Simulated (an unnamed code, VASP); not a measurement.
**One calculation of TaN, two programs**

Contents of POSCAR:

```
TaN
1.0
    2.9379988584      0.0000000000      0.0000000000
   -1.4689994292      2.5443816477      0.0000000000
    0.0000000000      0.0000000000      2.8830000000
Ta N
1 1
Direct
    0.3483076872      0.6966153744      0.5224615308
    0.0000000000      0.0000000000      0.0000000000
```

INCAR.step1

```
PREC     = Accurate       # precision mode
ENCUT    = 520            # plane-wave cutoff, eV
ISMEAR   = 0              # smearing method
SIGMA    = 0.15           # smearing width, eV
LREAL    = F              # projectors in reciprocal space
LASPH    = T              # aspherical terms in the spheres
NELM     = 80             # most SCF steps
NBANDS   = 15             # bands
GGA      = PE             # functional
ALGO     = Normal         # electronic algorithm
EDIFF    = 1E-4           # SCF threshold, eV
LWAVE    = T              # write WAVECAR
LCHARG   = F              # write CHGCAR
```

File INCAR.step2:

```
PREC     = Accurate       # precision mode
ENCUT    = 520            # plane-wave cutoff, eV
EDIFF    = 1E-6           # SCF threshold, eV
ISMEAR   = 0              # smearing method
SIGMA    = 0.15           # smearing width, eV
LREAL    = F              # projectors in reciprocal space
LASPH    = T              # aspherical terms in the spheres
NELM     = 80             # most SCF steps
ALGO     = Normal         # electronic algorithm
ISIF     = 2              # what is computed and relaxed
LWAVE    = F              # write WAVECAR
LCHARG   = F              # write CHGCAR
METAGGA  = R2SCAN         # meta-GGA
LMIXTAU  = T            
NBANDS   = 15             # bands
ISTART   = 1
```

KPOINTS

```
Automatic mesh
0
Gamma
  18 18 16
```

Input for the unnamed code:

```yaml
crystal:
  lattice:
    - [2.9379988584, 0.0, 0.0]
    - [-1.4689994292, 2.5443816477, 0.0]
    - [0.0, 0.0, 2.883]
  atoms:
    - { symbol: Ta, position: [0.3483076872, 0.6966153744, 0.5224615308] }
    - { symbol: "N", position: [0.0, 0.0, 0.0] }
basis:
  ecutwfc: 500
kpoints:
  mp_grid: { grid: [18, 18, 16] }
hamiltonian:
  xc: r2scan
scf:
  occupations: { method: gaussian, width: 0.15 }
output:
  forces: true
  stress: true
  eigenvalues: true
  write_density: true
  write_potential: true
  elf: true
  volumetric_format: npy
```

Change from the starting cell: all Ta atoms moved -0.100 Å, as atom 1 towards its neighbour atom 2 (N) at 2.226 Å.

Alike in both runs: task single point; functional r2SCAN; k mesh 18 × 18 × 16; occupations gaussian, width 0.15 eV; no spin polarisation.

```csv
,VASP,unnamed code
version,VASP 6.6.1,unnamed code
potentials or method,"VASP PAW PBE potentials, release 64 (Ta_pv, N)","scalar-relativistic, plane waves, PAW"
plane-wave cutoff (eV),520,500
valence electrons in the cell,16,18
```

The unnamed code gave:

- gap on the k mesh at the Fermi level (eV): none
- pressure (GPa): 1.4
- traceless stress, the component that is largest in VASP (GPa): 1.63
- rms of the force components (eV/Å): 0.795

Task: What did VASP give for the same quantities?

Result: gap on the k mesh at the Fermi level (eV): none; pressure (GPa): 3.1; traceless stress, the component that is largest in VASP (GPa): 1.65; rms of the force components (eV/Å): 0.797.

VASP's potentials were made for PBE, not for r2SCAN. Atom by atom the forces differ by 0.004 eV/Å (rms over components). A gap of «none» marks a metal or a gap that the smearing closes. VASP's potentials hold 16 valence electrons a cell and the unnamed code's 18, so a difference there can come from the potentials and not from the codes.

Spin-orbit coupling is off throughout.

Run times:

- unnamed code: 114 s of wall time on 1 thread of an Arm Neoverse V1, started by `dft run input.yaml --threads 1 --pin off --max-ram 2560MiB --backend cpu --events-out ev --progress --plain --runs-dir out`.

Each run was timed once on a host shared with other jobs, which can slow it. A run may also have computed things that aren't shown. The unnamed code was a development build. These times show the scale of the cost.
